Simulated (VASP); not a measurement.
# Mg3BiSb (P3m1) in VASP: a series of runs

The runs below take Mg3BiSb through single point, with PBE.

All numbers are computed with VASP 6.6.1; they aren't measurements. Logs are shortened: lines on timing, memory, paths and dates and some standing lists are left out, and cuts for length are marked.

## (1) The cell of the first run

The structure is trigonal, space group P3m1 (No. 156). Conventional cell: a = 4.616 Å, b = 4.616 Å, c = 7.322 Å, α = 90.00°, β = 90.00°, γ = 120.00°. Within 4.1 Å of Mg (site symmetry 3m) lie 3 Sb at 3.13 Å and 3 Bi at 3.15 Å and 6 Mg at 3.75 to 3.84 Å. Mg (site symmetry 3m) has 3 Sb at 2.85 Å and 1 Bi at 3.01 Å and 6 Mg at 3.29 to 3.75 Å within 3.8 Å. Mg (site symmetry 3m) has 3 Bi at 2.88 Å and 1 Sb at 2.92 Å and 6 Mg at 3.29 to 3.84 Å within 3.9 Å. Sb (site symmetry 3m) has 7 Mg at 2.85 to 3.13 Å within 3.7 Å. Bi (site symmetry 3m) has 7 Mg at 2.88 to 3.15 Å within 3.8 Å.

## (2) Single point, PBE

File INCAR:

```
SYSTEM = Mg3BiSb
  PREC = Accurate
  ENCUT = 520
  EDIFF = 1E-6
  ISMEAR = -1
  SIGMA = 0.02
  LREAL = .False.
  LASPH = .True.
  NELM = 80
  ALGO = Normal
  ISIF = 2
  LWAVE = .False.
  LCHARG = .False.
  GGA = PE
  NBANDS = 21
```

File KPOINTS:

```
Automatic mesh
0
Gamma
  6 6 4
  0 0 0
```

File POSCAR:

```
Mg3BiSb
1.0
    4.6161112659      0.0000000000      0.0000000000
   -2.3080556330      3.9976696229      0.0000000000
    0.0000000000      0.0000000000      7.3220464697
Mg Sb Bi
3 1 1
Direct
    0.0000000000      0.0000000000      0.0049908370
    0.3333333333      0.6666666667      0.3643664175
    0.6666666667      0.3333333333      0.6270938858
    0.6666666667      0.3333333333      0.2280596406
    0.3333333333      0.6666666667      0.7754892191
```

Potentials or basis: VASP PAW PBE potentials, release 64 (Mg, Sb, Bi_d).

The run is started by

```sh
> cat potpaw_PBE.64/Mg/POTCAR potpaw_PBE.64/Sb/POTCAR potpaw_PBE.64/Bi_d/POTCAR > POTCAR
> mpirun -np 1 vasp_std > vasp.out
```

OUTCAR:

```text
SYSTEM = Mg3BiSb
   PREC = Accurate
   ENCUT = 520
   EDIFF = 1E-6
   ISMEAR = -1
   LREAL = .False.
   LASPH = .True.
   NELM = 80
   ISIF = 2
   GGA = PE

 ion  position               nearest neighbor table
   1  0.000  0.000  0.005-   4 3.13   4 3.13   4 3.13   5 3.15   5 3.15   5 3.15
   2  0.333  0.667  0.364-   4 2.85   4 2.85   4 2.85   5 3.01   3 3.29   3 3.29   3 3.29
   3  0.667  0.333  0.627-   5 2.88   5 2.88   5 2.88   4 2.92   2 3.29   2 3.29   2 3.29
   4  0.667  0.333  0.228-   2 2.85   2 2.85   2 2.85   3 2.92   1 3.13   1 3.13   1 3.13
   5  0.333  0.667  0.775-   3 2.88   3 2.88   3 2.88   2 3.01   1 3.15   1 3.15   1 3.15

  LATTYP: Found a hexagonal cell.
 ALAT       =     4.6161112659
 C/A-ratio  =     1.5861936699

  Lattice vectors:

 A1 = (   4.6161112659,   0.0000000000,   0.0000000000)
 A2 = (  -2.3080556330,   3.9976696229,   0.0000000000)
 A3 = (   0.0000000000,   0.0000000000,   7.3220464697)

Analysis of symmetry for initial positions (statically):
=====================================================================
 Subroutine PRICEL returns:
 Original cell was already a primitive cell.

 Routine SETGRP: Setting up the symmetry group for a
 hexagonal supercell.

 Subroutine GETGRP returns: Found  6 space group operations
 (whereof  6 operations were pure point group operations)
 out of a pool of 24 trial point group operations.

The static configuration has the point symmetry C_3v.

Analysis of symmetry for dynamics (positions and initial velocities):
=====================================================================
 Subroutine PRICEL returns:
 Original cell was already a primitive cell.

 Routine SETGRP: Setting up the symmetry group for a
 hexagonal supercell.

 Subroutine GETGRP returns: Found  6 space group operations
 (whereof  6 operations were pure point group operations)
 out of a pool of 24 trial point group operations.

The dynamic configuration has the point symmetry C_3v.

 Subroutine INISYM returns: Found  6 space group operations
 (whereof  6 operations are pure point group operations),
 and found     1 'primitive' translations

----------------------------------------------------------------------------------------

                                     Primitive cell

  volume of cell :     135.1188

  direct lattice vectors                    reciprocal lattice vectors
     4.616111266  0.000000000  0.000000000     0.216632560  0.125072867  0.000000000
    -2.308055633  3.997669623  0.000000000     0.000000000  0.250145733  0.000000000
     0.000000000  0.000000000  7.322046470     0.000000000  0.000000000  0.136573840

  length of vectors
     4.616111266  4.616111266  7.322046470     0.250145733  0.250145733  0.136573840

  position of ions in fractional coordinates (direct lattice)
     0.000000000  0.000000000  0.004990837
     0.333333333  0.666666667  0.364366418
     0.666666667  0.333333333  0.627093886
     0.666666667  0.333333333  0.228059641
     0.333333333  0.666666667  0.775489219

  ion indices of the primitive-cell ions
   primitive index   ion index
                 1           1
                 2           2
                 3           3
                 4           4
                 5           5

----------------------------------------------------------------------------------------

 KPOINTS: Automatic mesh

Automatic generation of k-mesh.
 Grid dimensions read from file:
 generate k-points for:    6    6    4

 Generating k-lattice:

  Cartesian coordinates                     Fractional coordinates (reciprocal lattice)
     0.036105427  0.020845478  0.000000000     0.166666667  0.000000000  0.000000000
     0.000000000  0.041690956  0.000000000     0.000000000  0.166666667  0.000000000
     0.000000000  0.000000000  0.034143460     0.000000000  0.000000000  0.250000000

  Length of vectors
     0.041690956  0.041690956  0.034143460

  Shift w.r.t. Gamma in fractional coordinates (k-lattice)
     0.000000000  0.000000000  0.000000000

 Subroutine IBZKPT returns following result:
 ===========================================

 Found     24 irreducible k-points:

 Following reciprocal coordinates:
            Coordinates               Weight
  0.000000  0.000000  0.000000      1.000000
  0.166667 -0.000000  0.000000      6.000000
  0.333333 -0.000000  0.000000      6.000000
  0.500000  0.000000  0.000000      3.000000
  0.166667  0.166667  0.000000      6.000000
  0.333333  0.166667  0.000000     12.000000
[... 16 lines left out ...]
  0.333333  0.166667  0.500000     12.000000
  0.333333  0.333333  0.500000      2.000000
   k-points           NKPTS =     24   k-points in BZ     NKDIM =     24   number of bands    NBANDS=     21
   number of dos      NEDOS =    301   number of ions     NIONS =      5
   total plane-waves  NPLWV =  69984
   dimension x,y,z NGX =    36 NGY =   36 NGZ =   54
   dimension x,y,z NGXF=    72 NGYF=   72 NGZF=  108
   ions per type =               3   1   1
   NGX,Y,Z   is equivalent  to a cutoff of  12.97, 12.97, 12.26 a.u.
   NGXF,Y,Z  is equivalent  to a cutoff of  25.93, 25.93, 24.52 a.u.
 SYSTEM =  Mg3BiSb
   PREC   = accura    normal or accurate (medium, high low for compatibility)
   ISTART =      0    job   : 0-new  1-cont  2-samecut
   ICHARG =      2    charge: 1-file 2-atom 10-const
   ISPIN  =      1    spin polarized calculation?
   LNONCOLLINEAR =      F non collinear calculations
   LSORBIT =      F    spin-orbit coupling
   LASPH  =      T    aspherical Exc in radial PAW
   ENCUT  =  520.0 eV  38.22 Ry    6.18 a.u.   8.58  8.58 13.61*2*pi/ulx,y,z
   NELM   =     80;   NELMIN=  2; NELMDL= -5     # of ELM steps
   EDIFF  = 0.1E-05   stopping-criterion for ELM
   LREAL  =      F    real-space projection
   EDIFFG = 0.1E-04   stopping-criterion for IOM
   NSW    =      0    number of steps for IOM
   IBRION =     -1    ionic relax: 0-MD 1-quasi-New 2-CG
   NFREE  =      0    steps in history (QN), initial steepest desc. (CG)
   ISIF   =      2    stress and relaxation
   ISYM   =      2    0-nonsym 1-usesym 2-fastsym
   POTIM  = 0.5000    time-step for ionic-motion
   TEBEG  =    0.0;   TEEND  =   0.0 temperature during run
   PSTRESS=    0.0 pullay stress
   NELECT =      26.0000    total number of electrons
   NUPDOWN=      -1.0000    fix difference up-down
   EMIN   =  10.00;   EMAX   =-10.00  energy-range for DOS
   EFERMI =   0.00;   METHOD = LEGACY
   ISMEAR =    -1;   SIGMA  =   0.02  broadening in eV -4-tet -1-fermi 0-gaus
   EFERMI_NEDOS =   21; number of points for ismear=-14 and -15
   IALGO  =     38    algorithm
   IMIX   =      4    mixing-type and parameters
     AMIX     =   0.40;   BMIX     =  1.00
     AMIX_MAG =   1.60;   BMIX_MAG =  1.00
  volume/ion in A,a.u.               =      27.02       182.37
  Fermi-wavevector in a.u.,A,eV,Ry     =   0.945135  1.786047 12.153827  0.893281
  Thomas-Fermi vector in A             =   2.073008
   LORBIT       =      0    0 simple, 1 ext, 2 COOP (PROOUT), +10 PAW based schemes
   GGA     = PE    functional components
   LHFCALC =     F    Hartree Fock is set to
   AEXX    =    0.0000 exact exchange contribution
   IVDW    =     0    specifies the selected vdW correction
   LEPSILON=     F    determine dielectric tensor
   LRPA    =     F    only Hartree local field effects (RPA)
 non-spin polarized calculation
  energy-cutoff  :      520.00
  volume of cell :      135.12
 maximum number of plane-waves:      3669
 NGX is ok and might be reduce to    36

 number of electron      25.9999999 magnetization

 Free energy of the ion-electron system (eV)
  ---------------------------------------------------
  ext. energy  EPLUGINS =         0.00000000
  ---------------------------------------------------
  free energy    TOTEN  =       -13.98424393 eV

  energy without entropy =      -13.98417077  energy(sigma->0) =      -13.98420735

 E-fermi :   4.5979     XC(G=0):  -8.8483

 val. band max:        4.5216567585   @ k =   0.0000   0.0000   0.0000
 cond. band min:       4.7199259331   @ k =   0.5000   0.0000   0.2500
 fundamental gap:      0.1982691746
 Fermi energy:         4.5979418803

 k-point     1 :       0.0000    0.0000    0.0000
  band No.  band energies     occupation
      1     -17.5683      2.00000
      2     -17.5683      2.00000
      3     -17.5563      2.00000
      4     -17.5289      2.00000
      5     -17.5289      2.00000
      6      -6.6581      2.00000
[... 13 lines left out ...]
     20       8.6288      0.00000
     21       9.2467      0.00000

 k-point     2 :       0.1667   -0.0000    0.0000
  band No.  band energies     occupation
      1     -17.5689      2.00000
      2     -17.5672      2.00000
      3     -17.5550      2.00000
      4     -17.5292      2.00000
      5     -17.5277      2.00000
      6      -6.5158      2.00000
[... 13 lines left out ...]
     20       8.5770      0.00000
     21       9.0452      0.00000

 k-point     3 :       0.3333   -0.0000    0.0000
  band No.  band energies     occupation
      1     -17.5704      2.00000
      2     -17.5655      2.00000
      3     -17.5525      2.00000
      4     -17.5297      2.00000
      5     -17.5252      2.00000
      6      -6.1833      2.00000
[... 13 lines left out ...]
     20       9.8931      0.00000
     21      10.0186      0.00000
[... 457 lines left out ...]
 k-point    23 :       0.3333    0.1667    0.5000
  band No.  band energies     occupation
      1     -17.5699      2.00000
      2     -17.5657      2.00000
      3     -17.5512      2.00000
      4     -17.5291      2.00000
      5     -17.5249      2.00000
      6      -5.9620      2.00000
[... 13 lines left out ...]
     20       9.9097      0.00000
     21      10.2679      0.00000

 k-point    24 :       0.3333    0.3333    0.5000
  band No.  band energies     occupation
      1     -17.5679      2.00000
      2     -17.5674      2.00000
      3     -17.5506      2.00000
      4     -17.5270      2.00000
      5     -17.5267      2.00000
      6      -5.8772      2.00000
[... 13 lines left out ...]
     20       9.7360      0.00000
     21      10.1152      0.00000

------------------------ aborting loop because EDIFF is reached ----------------------------------------

  FORCE on cell =-STRESS in cart. coord.  units (eV):
  Direction    XX          YY          ZZ          XY          YZ          ZX
  --------------------------------------------------------------------------------------
  -------------------------------------------------------------------------------------
  Total        0.8471387      0.8471387      0.6511455     -0.0000000      0.0000000     -0.0000000
  in kB       10.0449886     10.0449886      7.7209892     -0.0000000      0.0000000     -0.0000000
  external PRESSURE =       9.2703221 kB  Pullay stress =       0.0000000 kB

 VOLUME and BASIS-vectors are now :
 -----------------------------------------------------------------------------
  energy-cutoff  :      520.00
  volume of cell :      135.12
      direct lattice vectors                 reciprocal lattice vectors
     4.616111266  0.000000000  0.000000000     0.216632560  0.125072867  0.000000000
    -2.308055633  3.997669623  0.000000000     0.000000000  0.250145733  0.000000000
     0.000000000  0.000000000  7.322046470     0.000000000  0.000000000  0.136573840

 POSITION                                       TOTAL-FORCE (eV/Angst)
 -----------------------------------------------------------------------------------
      0.00000      0.00000      0.03654         0.000000     -0.000000      0.009915
     -0.00000      2.66511      2.66791         0.000000     -0.000000      0.025893
      2.30806      1.33256      4.59161         0.000000     -0.000000     -0.044321
      2.30806      1.33256      1.66986         0.000000     -0.000000     -0.170049
     -0.00000      2.66511      5.67817        -0.000000      0.000000      0.178562
 -----------------------------------------------------------------------------------
    total drift:                                0.000000      0.000000      0.000050

  FREE ENERGIE OF THE ION-ELECTRON SYSTEM (eV)
  ---------------------------------------------------
  free  energy   TOTEN  =       -13.9842439258 eV

  energy  without entropy=      -13.9841707665  energy(sigma->0) =      -13.98420735
```

Wall time 51 s (1 thread of Oxide Virtual Turin-like, shared host); peak memory 0.25 GiB.

Results:

* Free energy: -13.9842 eV
* Pressure: 0.9 GPa
* Largest force: 0.179 eV/Å
* Band gap on the k mesh: 0.20 eV (least direct gap 0.44 eV)

Forces on the atoms (eV/Å):
```
Mg   0.000  0.000  0.010
Mg   0.000  0.000  0.026
Mg   0.000  0.000 -0.044
Sb   0.000  0.000 -0.170
Bi   0.000  0.000  0.179
```

Levels at points of the mesh, in eV from the valence-band top:
| k point | band 10 | band 11 | band 12 | band 13 | band 14 | band 15 | band 16 | band 17 |
| --- | --- | --- | --- | --- | --- | --- | --- | --- |
| (0.00, 0.00, 0.00) | -1.09 | -0.27 | -0.27 | 0.00 | 0.44 | 1.04 | 3.05 | 3.05 |
| (0.50, 0.00, 0.00) | -3.23 | -2.28 | -2.19 | -0.82 | 0.34 | 1.76 | 2.16 | 2.80 |
| (0.00, 0.00, 0.50) | -0.90 | -0.90 | -0.48 | -0.48 | 1.46 | 1.59 | 2.69 | 2.69 |
| (0.50, 0.00, 0.50) | -1.89 | -1.77 | -1.51 | -1.48 | 0.36 | 1.17 | 1.68 | 2.25 |

Caveat: spin-orbit coupling is left out, which moves the levels of the heavy elements. A k mesh can miss the band edges.

## (3) Single point, PBE

This run uses another cell than the first one, of 27.57 Å³/atom.

File INCAR:

```
SYSTEM = Mg3BiSb
PREC = Accurate
ENCUT = 520
EDIFF = 1E-6
ISMEAR = -1
SIGMA = 0.02
LREAL = .False.
LASPH = .True.
NELM = 60
ALGO = Normal
ISIF = 2
LWAVE = .False.
LCHARG = .False.
GGA = PE
NBANDS = 21
```

KPOINTS is that of step 2.

File POSCAR:

```
Mg3BiSb
1.0
    4.6537471757      0.0000000000      0.0000000000
   -2.3268735879      4.0302632770      0.0000000000
    0.0000000000      0.0000000000      7.3495512907
Mg Sb Bi
3 1 1
Direct
    0.0000000000      0.0000000000      0.0056903619
    0.3333333333      0.6666666667      0.3652097294
    0.6666666667      0.3333333333      0.6252014709
    0.6666666667      0.3333333333      0.2248053947
    0.3333333333      0.6666666667      0.7790930431
```

Potentials or basis: VASP PAW PBE potentials, release 64 (Mg, Sb, Bi_d).

The run is started by

```sh
> cat potpaw_PBE.64/Mg/POTCAR potpaw_PBE.64/Sb/POTCAR potpaw_PBE.64/Bi_d/POTCAR > POTCAR
> mpirun -np 1 vasp_std > vasp.out
```

OUTCAR:

```text
SYSTEM = Mg3BiSb
   PREC = Accurate
   ENCUT = 520
   EDIFF = 1E-6
   ISMEAR = -1
   LREAL = .False.
   LASPH = .True.
   NELM = 60
   ISIF = 2
   GGA = PE

 ion  position               nearest neighbor table
   1  0.000  0.000  0.006-   4 3.13   4 3.13   4 3.13   5 3.16   5 3.16   5 3.16
   2  0.333  0.667  0.365-   4 2.88   4 2.88   4 2.88   5 3.04   3 3.30   3 3.30   3 3.30
   3  0.667  0.333  0.625-   5 2.92   5 2.92   5 2.92   4 2.94   2 3.30   2 3.30   2 3.30
   4  0.667  0.333  0.225-   2 2.88   2 2.88   2 2.88   3 2.94   1 3.13   1 3.13   1 3.13
   5  0.333  0.667  0.779-   3 2.92   3 2.92   3 2.92   2 3.04   1 3.16   1 3.16   1 3.16

  LATTYP: Found a hexagonal cell.
 ALAT       =     4.6537471757
 C/A-ratio  =     1.5792760142

  Lattice vectors:

 A1 = (   4.6537471757,   0.0000000000,   0.0000000000)
 A2 = (  -2.3268735879,   4.0302632770,   0.0000000000)
 A3 = (   0.0000000000,   0.0000000000,   7.3495512907)

Analysis of symmetry for initial positions (statically):
=====================================================================
 Subroutine PRICEL returns:
 Original cell was already a primitive cell.

 Routine SETGRP: Setting up the symmetry group for a
 hexagonal supercell.
[... 175 lines left out ...]
 cond. band min:       4.5136845042   @ k =   0.5000   0.0000   0.2500
 fundamental gap:      0.1746667568
 Fermi energy:         4.4044048904

 k-point     1 :       0.0000    0.0000    0.0000
  band No.  band energies     occupation
      1     -17.7020      2.00000
      2     -17.7020      2.00000
      3     -17.6928      2.00000
      4     -17.6648      2.00000
      5     -17.6648      2.00000
      6      -6.7214      2.00000
[... 565 lines left out ...]
     20       9.4726      0.00000
     21       9.8788      0.00000

------------------------ aborting loop because EDIFF is reached ----------------------------------------

  FORCE on cell =-STRESS in cart. coord.  units (eV):
  Direction    XX          YY          ZZ          XY          YZ          ZX
  --------------------------------------------------------------------------------------
  -------------------------------------------------------------------------------------
  Total       -0.0514813     -0.0514813     -0.0500799      0.0000000     -0.0000000     -0.0000000
  in kB       -0.5983612     -0.5983612     -0.5820727      0.0000000     -0.0000000     -0.0000000
  external PRESSURE =      -0.5929317 kB  Pullay stress =       0.0000000 kB

 VOLUME and BASIS-vectors are now :
 -----------------------------------------------------------------------------
  energy-cutoff  :      520.00
  volume of cell :      137.85
      direct lattice vectors                 reciprocal lattice vectors
     4.653747176  0.000000000  0.000000000     0.214880603  0.124061374  0.000000000
    -2.326873588  4.030263277  0.000000000     0.000000000  0.248122748  0.000000000
     0.000000000  0.000000000  7.349551291     0.000000000  0.000000000  0.136062728

 POSITION                                       TOTAL-FORCE (eV/Angst)
 -----------------------------------------------------------------------------------
      0.00000      0.00000      0.04182        -0.000000      0.000000     -0.009957
     -0.00000      2.68684      2.68413        -0.000000      0.000000      0.017710
      2.32687      1.34342      4.59495        -0.000000     -0.000000      0.008680
      2.32687      1.34342      1.65222         0.000000     -0.000000     -0.013256
     -0.00000      2.68684      5.72598         0.000000      0.000000     -0.003177
 -----------------------------------------------------------------------------------
    total drift:                                0.000000     -0.000000      0.000482

  FREE ENERGIE OF THE ION-ELECTRON SYSTEM (eV)
  ---------------------------------------------------
  free  energy   TOTEN  =       -13.9969144216 eV

  energy  without entropy=      -13.9968022996  energy(sigma->0) =      -13.99685836
```

Wall time 67 s (1 thread of Oxide Virtual Turin-like, shared host); peak memory 0.26 GiB.

What came out:

```
Free energy            : -13.9969 eV
Pressure               : -0.1 GPa
Largest force          : 0.018 eV/Å
Band gap on the k mesh : 0.17 eV (least direct gap 0.40 eV)
```

Forces in eV/Å, atoms in the order of the input:
```
Mg   0.000  0.000 -0.010
Mg   0.000  0.000  0.018
Mg   0.000  0.000  0.009
Sb   0.000  0.000 -0.013
Bi   0.000  0.000 -0.003
```

Caveat: spin-orbit coupling is left out, which moves the levels of the heavy elements. A k mesh can miss the band edges.
